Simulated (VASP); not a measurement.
# AlP2 (R-3m) in VASP: further runs

The runs below take AlP2 through relaxation of cell and atoms, single point, with PBE.

All numbers are computed with VASP 6.6.1; they aren't measurements. Logs are shortened: lines on timing, memory, paths and dates and some standing lists are left out, and cuts for length are marked.

### 1 The cell of the first run

Symmetry: R-3m, No. 166, trigonal system. The conventional cell has a = 3.417 Å, b = 3.417 Å, c = 14.411 Å, α = 90.00°, β = 90.00°, γ = 120.00°. Al (site symmetry -3m) has 8 P at 2.55 to 3.19 Å and 6 Al at 3.42 Å within 3.5 Å. Within 3.5 Å of P (site symmetry 3m) lie 9 P at 2.53 to 3.42 Å and 4 Al at 2.55 to 3.19 Å.

### 2 Relaxation of cell and atoms, PBE

The input, INCAR:

```
PREC = Accurate
ENCUT = 600
EDIFF = 1E-6
ISMEAR = 0
SIGMA = 0.1
LREAL = False
LASPH = True
NELM = 100
ALGO = Normal
ISIF = 3
LWAVE = False
LCHARG = False
GGA = PE
IBRION = 2
NSW = 100
EDIFFG = -0.01
```

The input, KPOINTS:

```
Automatic mesh
0
Gamma
  18 18 18
```

The input, POSCAR:

```
AlP2
1.0
    1.7083122103      0.9862945145      4.8037615743
   -1.7083122103      0.9862945145      4.8037615743
    0.0000000000     -1.9725890290      4.8037615743
Al P
1 2
Direct
    0.0000000000      0.0000000000      0.0000000000
    0.7784097662      0.7784097662      0.7784097662
    0.2215902338      0.2215902338      0.2215902338
```

Potentials or basis: VASP PAW PBE potentials, release 64 (Al, P).

Started as:

```console
$ cat potpaw_PBE.64/Al/POTCAR potpaw_PBE.64/P/POTCAR > POTCAR
$ mpirun -np 1 vasp_std > vasp.out
```

OUTCAR:

```text
PREC = Accurate
   ENCUT = 600
   EDIFF = 1E-6
   ISMEAR = 0
   LREAL = False
   LASPH = True
   NELM = 100
   ISIF = 3
   GGA = PE
   IBRION = 2
   NSW = 100
   EDIFFG = -0.01

 ion  position               nearest neighbor table
   1  0.000  0.000  0.000-   2 2.55   2 2.55   3 2.55   3 2.55   2 2.55   3 2.55
   2  0.778  0.778  0.778-   3 2.53   3 2.53   3 2.53   1 2.55   1 2.55   1 2.55
   3  0.222  0.222  0.222-   2 2.53   2 2.53   2 2.53   1 2.55   1 2.55   1 2.55

  LATTYP: Found a trigonal (rhomboedric) cell.
 ALAT       =     5.1929984344
 COS(alpha) =     0.7835646960

  Lattice vectors:

 A1 = (   1.7083122103,   0.9862945145,   4.8037615743)
 A2 = (  -1.7083122103,   0.9862945145,   4.8037615743)
 A3 = (   0.0000000000,  -1.9725890290,   4.8037615743)

Analysis of symmetry for initial positions (statically):
=====================================================================
 Subroutine PRICEL returns:
 Original cell was already a primitive cell.

 Routine SETGRP: Setting up the symmetry group for a
 trigonal (rhombohedral) supercell.

 Subroutine GETGRP returns: Found 12 space group operations
 (whereof 12 operations were pure point group operations)
 out of a pool of 12 trial point group operations.

The static configuration has the point symmetry D_3d.

Analysis of symmetry for dynamics (positions and initial velocities):
=====================================================================
 Subroutine PRICEL returns:
 Original cell was already a primitive cell.

 Routine SETGRP: Setting up the symmetry group for a
 trigonal (rhombohedral) supercell.

 Subroutine GETGRP returns: Found 12 space group operations
 (whereof 12 operations were pure point group operations)
 out of a pool of 12 trial point group operations.

The dynamic configuration has the point symmetry D_3d.

 Subroutine INISYM returns: Found 12 space group operations
 (whereof 12 operations are pure point group operations),
 and found     1 'primitive' translations

----------------------------------------------------------------------------------------

                                     Primitive cell

  volume of cell :      48.5631

  direct lattice vectors                    reciprocal lattice vectors
     1.708312210  0.986294515  4.803761574     0.292686546  0.168982656  0.069390066
    -1.708312210  0.986294515  4.803761574    -0.292686546  0.168982656  0.069390066
     0.000000000 -1.972589029  4.803761574     0.000000000 -0.337965312  0.069390066

  length of vectors
     5.192998434  5.192998434  5.192998434     0.345015265  0.345015265  0.345015265

  position of ions in fractional coordinates (direct lattice)
     0.000000000  0.000000000  0.000000000
     0.778409766  0.778409766  0.778409766
     0.221590234  0.221590234  0.221590234

  ion indices of the primitive-cell ions
   primitive index   ion index
                 1           1
                 2           2
                 3           3

----------------------------------------------------------------------------------------

 KPOINTS: Automatic mesh

Automatic generation of k-mesh.
 Grid dimensions read from file:
 generate k-points for:   18   18   18

 Generating k-lattice:

  Cartesian coordinates                     Fractional coordinates (reciprocal lattice)
     0.016260364  0.009387925  0.003855004     0.055555556 -0.000000000  0.000000000
    -0.016260364  0.009387925  0.003855004    -0.000000000  0.055555556  0.000000000
     0.000000000 -0.018775851  0.003855004     0.000000000  0.000000000  0.055555556

  Length of vectors
     0.019167515  0.019167515  0.019167515

  Shift w.r.t. Gamma in fractional coordinates (k-lattice)
     0.000000000  0.000000000  0.000000000

 Subroutine IBZKPT returns following result:
 ===========================================

 Found    580 irreducible k-points:

 Following reciprocal coordinates:
            Coordinates               Weight
  0.000000  0.000000  0.000000      1.000000
  0.055556 -0.000000  0.000000      6.000000
  0.111111 -0.000000  0.000000      6.000000
  0.166667 -0.000000  0.000000      6.000000
  0.222222  0.000000  0.000000      6.000000
  0.277778 -0.000000  0.000000      6.000000
[... 16 lines left out ...]
 -0.277778  0.055556 -0.000000     12.000000
 -0.222222  0.055556 -0.000000     12.000000
 [... further k-points ...]
   k-points           NKPTS =    580   k-points in BZ     NKDIM =    580   number of bands    NBANDS=     10
   number of dos      NEDOS =    301   number of ions     NIONS =      3
   total plane-waves  NPLWV =  74088
   dimension x,y,z NGX =    42 NGY =   42 NGZ =   42
   dimension x,y,z NGXF=    84 NGYF=   84 NGZF=   84
   ions per type =               1   2
   NGX,Y,Z   is equivalent  to a cutoff of  13.45, 13.45, 13.45 a.u.
   NGXF,Y,Z  is equivalent  to a cutoff of  26.89, 26.89, 26.89 a.u.
 SYSTEM =  unknown system
   PREC   = accura    normal or accurate (medium, high low for compatibility)
   ISTART =      0    job   : 0-new  1-cont  2-samecut
   ICHARG =      2    charge: 1-file 2-atom 10-const
   ISPIN  =      1    spin polarized calculation?
   LNONCOLLINEAR =      F non collinear calculations
   LSORBIT =      F    spin-orbit coupling
   LASPH  =      T    aspherical Exc in radial PAW
   ENCUT  =  600.0 eV  44.10 Ry    6.64 a.u.  10.37 10.37 10.37*2*pi/ulx,y,z
   NELM   =    100;   NELMIN=  2; NELMDL= -5     # of ELM steps
   EDIFF  = 0.1E-05   stopping-criterion for ELM
   LREAL  =      F    real-space projection
   EDIFFG = -.1E-01   stopping-criterion for IOM
   NSW    =    100    number of steps for IOM
   IBRION =      2    ionic relax: 0-MD 1-quasi-New 2-CG
   NFREE  =      1    steps in history (QN), initial steepest desc. (CG)
   ISIF   =      3    stress and relaxation
   ISYM   =      2    0-nonsym 1-usesym 2-fastsym
   POTIM  = 0.5000    time-step for ionic-motion
   TEBEG  =    0.0;   TEEND  =   0.0 temperature during run
   PSTRESS=    0.0 pullay stress
   NELECT =      13.0000    total number of electrons
   NUPDOWN=      -1.0000    fix difference up-down
   EMIN   =  10.00;   EMAX   =-10.00  energy-range for DOS
   EFERMI =   0.00;   METHOD = LEGACY
   ISMEAR =     0;   SIGMA  =   0.10  broadening in eV -4-tet -1-fermi 0-gaus
   EFERMI_NEDOS =   21; number of points for ismear=-14 and -15
   IALGO  =     38    algorithm
   IMIX   =      4    mixing-type and parameters
     AMIX     =   0.40;   BMIX     =  1.00
     AMIX_MAG =   1.60;   BMIX_MAG =  1.00
  volume/ion in A,a.u.               =      16.19       109.24
  Fermi-wavevector in a.u.,A,eV,Ry     =   1.055084  1.993820 15.146040  1.113203
  Thomas-Fermi vector in A             =   2.190269
   LORBIT       =      0    0 simple, 1 ext, 2 COOP (PROOUT), +10 PAW based schemes
   GGA     = PE    functional components
   LHFCALC =     F    Hartree Fock is set to
   AEXX    =    0.0000 exact exchange contribution
   IVDW    =     0    specifies the selected vdW correction
   LEPSILON=     F    determine dielectric tensor
   LRPA    =     F    only Hartree local field effects (RPA)
 conjugate gradient relaxation of ions
 non-spin polarized calculation
 Gauss-broadening in eV      SIGMA  =   0.10
  energy-cutoff  :      600.00
  volume of cell :       48.56
 maximum number of plane-waves:      1636
 NGX is ok and might be reduce to    42

--------------------------------------- Ionic step        1  -------------------------------------------

 number of electron      13.0000000 magnetization

 Free energy of the ion-electron system (eV)
  ---------------------------------------------------
  ext. energy  EPLUGINS =         0.00000000
  ---------------------------------------------------
  free energy    TOTEN  =       -14.13905955 eV

  energy without entropy =      -14.13207100  energy(sigma->0) =      -14.13556528

------------------------ aborting loop because EDIFF is reached ----------------------------------------

  FORCE on cell =-STRESS in cart. coord.  units (eV):
  Direction    XX          YY          ZZ          XY          YZ          ZX
  --------------------------------------------------------------------------------------
  -------------------------------------------------------------------------------------
  Total       -0.4104680     -0.4104680      0.5792126      0.0000000      0.0000000      0.0000000
  in kB      -13.5420154    -13.5420154     19.1091796      0.0000000      0.0000000      0.0000000
  external PRESSURE =      -2.6582837 kB  Pullay stress =       0.0000000 kB

 VOLUME and BASIS-vectors are now :
 -----------------------------------------------------------------------------
  energy-cutoff  :      600.00
  volume of cell :       48.56
      direct lattice vectors                 reciprocal lattice vectors
     1.708312210  0.986294515  4.803761574     0.292686546  0.168982656  0.069390066
    -1.708312210  0.986294515  4.803761574    -0.292686546  0.168982656  0.069390066
     0.000000000 -1.972589029  4.803761574     0.000000000 -0.337965312  0.069390066
[... 186 lines left out ...]
 POSITION                                       TOTAL-FORCE (eV/Angst)
 -----------------------------------------------------------------------------------
     -0.00000      0.00000     14.71050         0.000000      0.000000     -0.000000
     -0.00000      0.00000     11.47101         0.000000      0.000000     -0.022374
     -0.00000      0.00000      3.23949        -0.000000      0.000000      0.022374
 -----------------------------------------------------------------------------------
    total drift:                                0.000000      0.000000     -0.000000

  FREE ENERGIE OF THE ION-ELECTRON SYSTEM (eV)
  ---------------------------------------------------
  free  energy   TOTEN  =       -14.1492570318 eV

  energy  without entropy=      -14.1425816348  energy(sigma->0) =      -14.14591933

--------------------------------------- Ionic step        7  -------------------------------------------

 number of electron      13.0000000 magnetization

 Free energy of the ion-electron system (eV)
  ---------------------------------------------------
  ext. energy  EPLUGINS =         0.00000000
  ---------------------------------------------------
  free energy    TOTEN  =       -14.14940786 eV

  energy without entropy =      -14.14276445  energy(sigma->0) =      -14.14608616

 E-fermi :   8.2994     XC(G=0): -10.6540

 val. band max:        8.2984052754   @ k =  -0.3889   0.1111   0.0000
 cond. band min:       8.3101420657   @ k =  -0.3333  -0.4444   0.1111
 fundamental gap:      0.0117367904
 Fermi energy:         8.2994016395

 k-point     1 :       0.0000    0.0000    0.0000
  band No.  band energies     occupation
      1      -6.5282      2.00000
      2      -1.1046      2.00000
      3       0.9572      2.00000
      4       7.4432      2.00000
      5       7.4432      2.00000
      6      10.2211      0.00000
      7      10.2211      0.00000
      8      10.2595      0.00000
      9      13.1536      0.00000
     10      13.1536      0.00000

 k-point     2 :       0.0556   -0.0000    0.0000
  band No.  band energies     occupation
      1      -6.4794      2.00000
      2      -1.0879      2.00000
      3       1.0260      2.00000
      4       6.9742      2.00000
      5       7.3540      2.00000
      6       9.9319      0.00000
      7      10.1441      0.00000
      8      10.5841      0.00000
      9      12.8313      0.00000
     10      13.2366      0.00000
[... 274 lines left out ...]
 k-point    24 :      -0.2222    0.0556   -0.0000
  band No.  band energies     occupation
      1      -5.5380      2.00000
      2      -0.6905      2.00000
      3       2.0946      2.00000
      4       3.4327      2.00000
      5       6.0569      2.00000
      6       6.6018      2.00000
      7       8.6918      0.00000
      8       9.9680      0.00000
      9      11.6910      0.00000
     10      14.2466      0.00000

 [... further k-points ...]

------------------------ aborting loop because EDIFF is reached ----------------------------------------

  FORCE on cell =-STRESS in cart. coord.  units (eV):
  Direction    XX          YY          ZZ          XY          YZ          ZX
  --------------------------------------------------------------------------------------
  -------------------------------------------------------------------------------------
  Total        0.0229235      0.0229235      0.0040753      0.0000000     -0.0000000     -0.0000000
  in kB        0.7652803      0.7652803      0.1360498      0.0000000     -0.0000000     -0.0000000
  external PRESSURE =       0.5555368 kB  Pullay stress =       0.0000000 kB

 VOLUME and BASIS-vectors are now :
 -----------------------------------------------------------------------------
  energy-cutoff  :      600.00
  volume of cell :       47.99
      direct lattice vectors                 reciprocal lattice vectors
     1.682403760  0.971336264  4.894626357     0.297193820  0.171584932  0.068101896
    -1.682403760  0.971336264  4.894626357    -0.297193820  0.171584932  0.068101896
    -0.000000000 -1.942672527  4.894626357     0.000000000 -0.343169864  0.068101896

 POSITION                                       TOTAL-FORCE (eV/Angst)
 -----------------------------------------------------------------------------------
      0.00000      0.00000      0.00000        -0.000000      0.000000      0.000000
     -0.00000      0.00000     11.44758         0.000000      0.000000     -0.002571
     -0.00000      0.00000      3.23630        -0.000000     -0.000000      0.002571
 -----------------------------------------------------------------------------------
    total drift:                                0.000000     -0.000000      0.000000

  FREE ENERGIE OF THE ION-ELECTRON SYSTEM (eV)
  ---------------------------------------------------
  free  energy   TOTEN  =       -14.1494078631 eV

  energy  without entropy=      -14.1427644523  energy(sigma->0) =      -14.14608616

 reached required accuracy - stopping structural energy minimisation
```

Wall time 31 min (1 thread of Intel Xeon Platinum 8275CL at 3.00GHz (Skylake/Cascade Lake), shared host); peak memory 0.56 GiB.

Results:

| Item | Value |
| --- | --- |
| Free energy | -14.1494 eV |
| Relaxed volume | 16.00 Å³/atom |
| Relaxed cell | a = 5.266 Å, b = 5.266 Å, c = 5.266 Å, α = 37.26°, β = 37.26°, γ = 37.26° |
| Space group after relaxing (to 0.1 Å) | R-3m (No. 166) |
| Energy gained by relaxing | 3.4 meV/atom |
| Ionic steps | 7 |
| Pressure after relaxing | 0.1 GPa |
| Band gap on the k mesh | zero (an odd number of electrons rules out a gap without spin polarisation) |

Forces in eV/Å, atoms in the order of the input:
```
Al   0.000  0.000  0.000
P    0.000  0.000 -0.003
P    0.000  0.000  0.003
```

The path:
```
step  energy change (eV)  largest force (eV/Å)  pressure (GPa)  volume (Å³)
   1              0.0000                0.0907           -0.27        48.56
   2             -0.0067                0.0992           -0.22        48.37
   3             -0.0069                0.1305           -0.21        48.34
   4             -0.0085                0.1013            0.03        48.15
   5             -0.0098                0.0366            0.54        47.78
   6             -0.0102                0.0224           -0.19        48.10
   7             -0.0103                0.0026            0.06        47.99
```

Final structure:
```xyz
3
Lattice="1.6824 0.9713 4.8946 -1.6824 0.9713 4.8946 0.0000 -1.9427 4.8946" Properties=species:S:1:pos:R:3 pbc="T T T"
Al    0.0000    0.0000    0.0000
P     0.0000    0.0000   11.4476
P     0.0000    0.0000    3.2363
```

Caveat: an odd number of electrons without spin polarisation forces a metal; a magnetic or distorted state may lie lower.

(Part 1 of 2 ends here.)

The gap in the log of VASP goes by the Fermi energy; the results here count the filled bands.